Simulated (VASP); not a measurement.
# BaZrO3 (Pm-3m) in VASP: single point with PBE

Aim: the single point of BaZrO3 with PBE.

Program: VASP 6.6.1. These are calculated values, not measurements. Logs are shortened: lines on timing, memory, paths and dates and some standing lists are left out, and cuts for length are marked.

## 1. The cell of the first run

The structure is cubic, space group Pm-3m (No. 221). Conventional cell: a = 4.163 Å, b = 4.163 Å, c = 4.163 Å, α = 90.00°, β = 90.00°, γ = 90.00°. Within 3.9 Å of Ba (site symmetry m-3m) lie 12 O at 2.94 Å and 8 Zr at 3.61 Å. Zr (site symmetry m-3m) has 6 O at 2.08 Å within 2.8 Å. Within 2.8 Å of O (site symmetry 4/mmm) lie 2 Zr at 2.08 Å.

## 2. Single point, PBE

INCAR

```
SYSTEM = BaZrO3
PREC = Accurate
ENCUT = 1340
EDIFF = 1E-6
ISMEAR = 0
SIGMA = 0.01
LREAL = .False.
LASPH = .True.
NELM = 120
ALGO = Normal
ISIF = 2
LWAVE = .False.
LCHARG = .False.
GGA = PE
NBANDS = 28
GGA_COMPAT = .False.
```

KPOINTS

```
Automatic mesh
0
Gamma
  6 6 6
  0 0 0
```

POSCAR

```
BaZrO3
1.0
    4.1632093537      0.0000000000      0.0000000000
    0.0000000000      4.1632093537      0.0000000000
    0.0000000000      0.0000000000      4.1632093537
Ba Zr O
1 1 3
Direct
    0.0000000000      0.0000000000      0.0000000000
    0.5000000000      0.5000000000      0.5000000000
    0.0000000000      0.5000000000      0.5000000000
    0.5000000000      0.0000000000      0.5000000000
    0.5000000000      0.5000000000      0.0000000000
```

Potentials or basis: VASP PAW PBE potentials, release 64 (Ba_sv, Zr_sv, O_h).

Started as:

```console
cat potpaw_PBE.64/Ba_sv/POTCAR potpaw_PBE.64/Zr_sv/POTCAR potpaw_PBE.64/O_h/POTCAR > POTCAR
mpirun -np 1 vasp_std > vasp.out
```

OUTCAR:

```text
SYSTEM = BaZrO3
   PREC = Accurate
   ENCUT = 1340
   EDIFF = 1E-6
   ISMEAR = 0
   LREAL = .False.
   LASPH = .True.
   NELM = 120
   ISIF = 2
   GGA = PE

 ion  position               nearest neighbor table
   1  0.000  0.000  0.000-   3 2.94   4 2.94   5 2.94   3 2.94   4 2.94   3 2.94   5 2.94   3 2.94
                             4 2.94   5 2.94   4 2.94   5 2.94   2 3.61   2 3.61   2 3.61   2 3.61
   2  0.500  0.500  0.500-   3 2.08   4 2.08   5 2.08   5 2.08   4 2.08   3 2.08   1 3.61   1 3.61
                             1 3.61   1 3.61   1 3.61   1 3.61   1 3.61   1 3.61
   3  0.000  0.500  0.500-   2 2.08   2 2.08   1 2.94   1 2.94   1 2.94   1 2.94
   4  0.500  0.000  0.500-   2 2.08   2 2.08   1 2.94   1 2.94   1 2.94   1 2.94
   5  0.500  0.500  0.000-   2 2.08   2 2.08   1 2.94   1 2.94   1 2.94   1 2.94

  LATTYP: Found a simple cubic cell.
 ALAT       =     4.1632093537

  Lattice vectors:

 A1 = (   4.1632093537,   0.0000000000,   0.0000000000)
 A2 = (   0.0000000000,   4.1632093537,   0.0000000000)
 A3 = (   0.0000000000,   0.0000000000,   4.1632093537)

Analysis of symmetry for initial positions (statically):
=====================================================================
 Subroutine PRICEL returns:
 Original cell was already a primitive cell.

 Routine SETGRP: Setting up the symmetry group for a
 simple cubic supercell.

 Subroutine GETGRP returns: Found 48 space group operations
 (whereof 48 operations were pure point group operations)
 out of a pool of 48 trial point group operations.

The static configuration has the point symmetry O_h .

Analysis of symmetry for dynamics (positions and initial velocities):
=====================================================================
 Subroutine PRICEL returns:
 Original cell was already a primitive cell.

 Routine SETGRP: Setting up the symmetry group for a
 simple cubic supercell.

 Subroutine GETGRP returns: Found 48 space group operations
 (whereof 48 operations were pure point group operations)
 out of a pool of 48 trial point group operations.

The dynamic configuration has the point symmetry O_h .

 Subroutine INISYM returns: Found 48 space group operations
 (whereof 48 operations are pure point group operations),
 and found     1 'primitive' translations

----------------------------------------------------------------------------------------

                                     Primitive cell

  volume of cell :      72.1580

  direct lattice vectors                    reciprocal lattice vectors
     4.163209354  0.000000000  0.000000000     0.240199307  0.000000000  0.000000000
     0.000000000  4.163209354  0.000000000     0.000000000  0.240199307  0.000000000
     0.000000000  0.000000000  4.163209354     0.000000000  0.000000000  0.240199307

  length of vectors
     4.163209354  4.163209354  4.163209354     0.240199307  0.240199307  0.240199307

  position of ions in fractional coordinates (direct lattice)
     0.000000000  0.000000000  0.000000000
     0.500000000  0.500000000  0.500000000
     0.000000000  0.500000000  0.500000000
     0.500000000  0.000000000  0.500000000
     0.500000000  0.500000000  0.000000000

  ion indices of the primitive-cell ions
   primitive index   ion index
                 1           1
                 2           2
                 3           3
                 4           4
                 5           5

----------------------------------------------------------------------------------------

 KPOINTS: Automatic mesh

Automatic generation of k-mesh.
 Grid dimensions read from file:
 generate k-points for:    6    6    6

 Generating k-lattice:

  Cartesian coordinates                     Fractional coordinates (reciprocal lattice)
     0.040033218  0.000000000  0.000000000     0.166666667  0.000000000  0.000000000
     0.000000000  0.040033218  0.000000000     0.000000000  0.166666667  0.000000000
     0.000000000  0.000000000  0.040033218     0.000000000  0.000000000  0.166666667

  Length of vectors
     0.040033218  0.040033218  0.040033218

  Shift w.r.t. Gamma in fractional coordinates (k-lattice)
     0.000000000  0.000000000  0.000000000

 Subroutine IBZKPT returns following result:
 ===========================================

 Found     20 irreducible k-points:

 Following reciprocal coordinates:
            Coordinates               Weight
  0.000000  0.000000  0.000000      1.000000
  0.166667  0.000000  0.000000      6.000000
  0.333333  0.000000  0.000000      6.000000
  0.500000  0.000000  0.000000      3.000000
  0.166667  0.166667  0.000000     12.000000
  0.333333  0.166667  0.000000     24.000000
[... 12 lines left out ...]
  0.500000  0.500000  0.333333      6.000000
  0.500000  0.500000  0.500000      1.000000
   k-points           NKPTS =     20   k-points in BZ     NKDIM =     20   number of bands    NBANDS=     28
   number of dos      NEDOS =    301   number of ions     NIONS =      5
   total plane-waves  NPLWV = 125000
   dimension x,y,z NGX =    50 NGY =   50 NGZ =   50
   dimension x,y,z NGXF=   100 NGYF=  100 NGZF=  100
   ions per type =               1   1   3
   NGX,Y,Z   is equivalent  to a cutoff of  19.97, 19.97, 19.97 a.u.
   NGXF,Y,Z  is equivalent  to a cutoff of  39.93, 39.93, 39.93 a.u.
 SYSTEM =  BaZrO3
   PREC   = accura    normal or accurate (medium, high low for compatibility)
   ISTART =      0    job   : 0-new  1-cont  2-samecut
   ICHARG =      2    charge: 1-file 2-atom 10-const
   ISPIN  =      1    spin polarized calculation?
   LNONCOLLINEAR =      F non collinear calculations
   LSORBIT =      F    spin-orbit coupling
   LASPH  =      T    aspherical Exc in radial PAW
   ENCUT  = 1340.0 eV  98.49 Ry    9.92 a.u.  12.43 12.43 12.43*2*pi/ulx,y,z
   NELM   =    120;   NELMIN=  2; NELMDL= -5     # of ELM steps
   EDIFF  = 0.1E-05   stopping-criterion for ELM
   LREAL  =      F    real-space projection
   EDIFFG = 0.1E-04   stopping-criterion for IOM
   NSW    =      0    number of steps for IOM
   IBRION =     -1    ionic relax: 0-MD 1-quasi-New 2-CG
   NFREE  =      0    steps in history (QN), initial steepest desc. (CG)
   ISIF   =      2    stress and relaxation
   ISYM   =      2    0-nonsym 1-usesym 2-fastsym
   POTIM  = 0.5000    time-step for ionic-motion
   TEBEG  =    0.0;   TEEND  =   0.0 temperature during run
   PSTRESS=    0.0 pullay stress
   NELECT =      40.0000    total number of electrons
   NUPDOWN=      -1.0000    fix difference up-down
   EMIN   =  10.00;   EMAX   =-10.00  energy-range for DOS
   EFERMI =   0.00;   METHOD = LEGACY
   ISMEAR =     0;   SIGMA  =   0.01  broadening in eV -4-tet -1-fermi 0-gaus
   EFERMI_NEDOS =   21; number of points for ismear=-14 and -15
   IALGO  =     38    algorithm
   IMIX   =      4    mixing-type and parameters
     AMIX     =   0.40;   BMIX     =  1.00
     AMIX_MAG =   1.60;   BMIX_MAG =  1.00
  volume/ion in A,a.u.               =      14.43        97.39
  Fermi-wavevector in a.u.,A,eV,Ry     =   1.344827  2.541355 24.606966  1.808561
  Thomas-Fermi vector in A             =   2.472790
   LORBIT       =      0    0 simple, 1 ext, 2 COOP (PROOUT), +10 PAW based schemes
   GGA     = PE    functional components
   LHFCALC =     F    Hartree Fock is set to
   AEXX    =    0.0000 exact exchange contribution
   IVDW    =     0    specifies the selected vdW correction
   LEPSILON=     F    determine dielectric tensor
   LRPA    =     F    only Hartree local field effects (RPA)
 non-spin polarized calculation
 Gauss-broadening in eV      SIGMA  =   0.01
  energy-cutoff  :     1340.00
  volume of cell :       72.16
 maximum number of plane-waves:      8121
 NGX is ok and might be reduce to    50
   NGX = 25   NGY = 25   NGZ = 25

 number of electron      40.0000001 magnetization

 Free energy of the ion-electron system (eV)
  ---------------------------------------------------
  ext. energy  EPLUGINS =         0.00000000
  ---------------------------------------------------
  free energy    TOTEN  =       -41.64756913 eV

  energy without entropy =      -41.64756913  energy(sigma->0) =      -41.64756913

 E-fermi :   4.3599     XC(G=0): -10.8768

 val. band max:        4.2504372055   @ k =   0.5000   0.5000   0.5000
 cond. band min:       7.4887090576   @ k =   0.0000   0.0000   0.0000
 fundamental gap:      3.2382718522
 Fermi energy:         4.3599376521

 k-point     1 :       0.0000    0.0000    0.0000
  band No.  band energies     occupation
      1     -42.6385      2.00000
      2     -20.9997      2.00000
      3     -20.8284      2.00000
      4     -20.8284      2.00000
      5     -20.8284      2.00000
      6     -12.1502      2.00000
[... 20 lines left out ...]
     27      11.9195      0.00000
     28      11.9195      0.00000

 k-point     2 :       0.1667    0.0000    0.0000
  band No.  band energies     occupation
      1     -42.6376      2.00000
      2     -21.0764      2.00000
      3     -20.8264      2.00000
      4     -20.8264      2.00000
      5     -20.8053      2.00000
      6     -12.1639      2.00000
[... 20 lines left out ...]
     27      11.9212      0.00000
     28      12.5620      0.00000

 k-point     3 :       0.3333    0.0000    0.0000
  band No.  band energies     occupation
      1     -42.6357      2.00000
      2     -21.2135      2.00000
      3     -20.8226      2.00000
      4     -20.8226      2.00000
      5     -20.7689      2.00000
      6     -12.2831      2.00000
[... 20 lines left out ...]
     27      11.9451      0.00000
     28      12.3255      0.00000

 k-point     4 :       0.5000    0.0000    0.0000
  band No.  band energies     occupation
      1     -42.6348      2.00000
      2     -21.2777      2.00000
      3     -20.8206      2.00000
      4     -20.8206      2.00000
      5     -20.7522      2.00000
      6     -12.3485      2.00000
[... 454 lines left out ...]
     27      12.6329      0.00000
     28      13.3285      0.00000

 k-point    19 :       0.5000    0.5000    0.3333
  band No.  band energies     occupation
      1     -42.6283      2.00000
      2     -21.0886      2.00000
      3     -21.0886      2.00000
      4     -21.0208      2.00000
      5     -20.8663      2.00000
      6     -11.1773      2.00000
[... 20 lines left out ...]
     27      12.8970      0.00000
     28      13.6582      0.00000

 k-point    20 :       0.5000    0.5000    0.5000
  band No.  band energies     occupation
      1     -42.6274      2.00000
      2     -21.0858      2.00000
      3     -21.0858      2.00000
      4     -21.0858      2.00000
      5     -20.8564      2.00000
      6     -10.8727      2.00000
[... 20 lines left out ...]
     27      13.5317      0.00000
     28      13.5317      0.00000

------------------------ aborting loop because EDIFF is reached ----------------------------------------

  FORCE on cell =-STRESS in cart. coord.  units (eV):
  Direction    XX          YY          ZZ          XY          YZ          ZX
  --------------------------------------------------------------------------------------
  -------------------------------------------------------------------------------------
  Total        3.8605319      3.8605319      3.8605319     -0.0000000     -0.0000000      0.0000000
  in kB       85.7181876     85.7181876     85.7181876     -0.0000000     -0.0000000      0.0000000
  external PRESSURE =      85.7181876 kB  Pullay stress =       0.0000000 kB

 VOLUME and BASIS-vectors are now :
 -----------------------------------------------------------------------------
  energy-cutoff  :     1340.00
  volume of cell :       72.16
      direct lattice vectors                 reciprocal lattice vectors
     4.163209354  0.000000000  0.000000000     0.240199307  0.000000000  0.000000000
     0.000000000  4.163209354  0.000000000     0.000000000  0.240199307  0.000000000
     0.000000000  0.000000000  4.163209354     0.000000000  0.000000000  0.240199307

 POSITION                                       TOTAL-FORCE (eV/Angst)
 -----------------------------------------------------------------------------------
      0.00000      0.00000      0.00000         0.000000      0.000000      0.000000
      2.08160      2.08160      2.08160         0.000000      0.000000      0.000000
      0.00000      2.08160      2.08160         0.000000      0.000000      0.000000
      2.08160      0.00000      2.08160         0.000000      0.000000      0.000000
      2.08160      2.08160      0.00000         0.000000      0.000000      0.000000
 -----------------------------------------------------------------------------------
    total drift:                                0.000000     -0.000000      0.000000

  FREE ENERGIE OF THE ION-ELECTRON SYSTEM (eV)
  ---------------------------------------------------
  free  energy   TOTEN  =       -41.6475691337 eV

  energy  without entropy=      -41.6475691337  energy(sigma->0) =      -41.64756913
```

Run time: 2 min. Hardware: 1 thread of Intel Xeon 6975P-C (Granite Rapids), shared host; peak memory 0.45 GiB.

What came out:

* Free energy: -41.6476 eV
* Pressure: 8.6 GPa
* Band gap on the k mesh: 3.24 eV (least direct gap 3.44 eV)

Levels at points of the mesh, in eV from the valence-band top:
```
           k point  band 17  band 18  band 19  band 20  band 21  band 22  band 23  band 24
(0.00, 0.00, 0.00)    -1.01    -0.20    -0.20    -0.20     3.24     3.24     3.24     4.68
(0.50, 0.00, 0.00)    -1.76    -1.73    -0.42    -0.42     3.71     5.85     5.85     6.51
(0.50, 0.50, 0.00)    -0.93    -0.93    -0.73    -0.08     5.81     5.81     6.58     6.63
(0.50, 0.50, 0.50)    -2.55     0.00     0.00     0.00     6.06     6.06     6.06     7.18
```

Caveat: the cell stands under pressure; spin-orbit coupling is left out, which moves the levels of the heavy elements. A k mesh can miss the band edges.
